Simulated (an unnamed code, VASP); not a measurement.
**Two plane-wave programs on BiSe3**

```
Bi Se
1.0
     6.00747    0.00000    0.00000
     0.00000    6.00747    0.00000
     0.00000    0.00000    5.93267
Bi Se
2 6
Direct
  0.00000 0.50000 0.50000
  0.50000 0.00000 0.50000
  0.86042 0.36042 0.00000
  0.13958 0.63958 0.00000
  0.36042 0.13958 0.00000
  0.63958 0.86042 0.00000
  0.50000 0.50000 0.50000
  0.00000 0.00000 0.50000
```

Change from the starting cell: species swapped into the GaPt3 type (P4/mbm, No. 127).

Alike in both runs: functional PBE; k mesh 4 × 4 × 4; occupations gaussian, width 0.1 eV; no spin polarisation.

The unnamed code relaxed the structure, and its values are those at the end. VASP's run is a single point on that final structure, the one shown.

|  | VASP | unnamed code |
| --- | --- | --- |
| version | VASP 6.6.1 | unnamed code |
| potentials or method | VASP PAW PBE potentials, release 64 (Bi_d, Se) | scalar-relativistic, plane waves, PAW |
| plane-wave cutoff (eV) | 520 | 420 |
| valence electrons in the cell | 66 | 126 |

VASP gave:

| Item | Value |
| --- | --- |
| gap on the k mesh at the Fermi level (eV) | none |
| pressure (GPa) | 0.0 |
| rms of the force components (eV/Å) | 0.012 |

Question: What did the unnamed code give for the same quantities?

Answer: gap on the k mesh at the Fermi level (eV): none; pressure (GPa): 0.0; rms of the force components (eV/Å): 0.002.

A gap of «none» marks a metal or a gap that the smearing closes. With one functional, cell and mesh, what is left measures potentials, basis and numerics. VASP's potentials hold 66 valence electrons a cell and the unnamed code's 126, so a difference there can come from the potentials and not from the codes.

Spin-orbit coupling is off throughout.

Time and hardware:

|  | unnamed code | VASP |
| --- | --- | --- |
| wall time | 15 min | not given |
| run on | 1 thread | 1 core |
| processor | Arm Neoverse N1 | Intel Xeon 8259CL |
| launch command | `dft run input.yaml --threads 1 --pin off --max-ram 2560MiB --backend cpu --events-out ev --progress --plain --runs-dir out` | `mpirun -np 1 vasp_std > vasp.out` |

Each time is that of a single run on a shared host, so it is rough. The unnamed code's time covers its whole relaxation, of 20 steps. The unnamed code was a development build. These times show the scale of the cost.
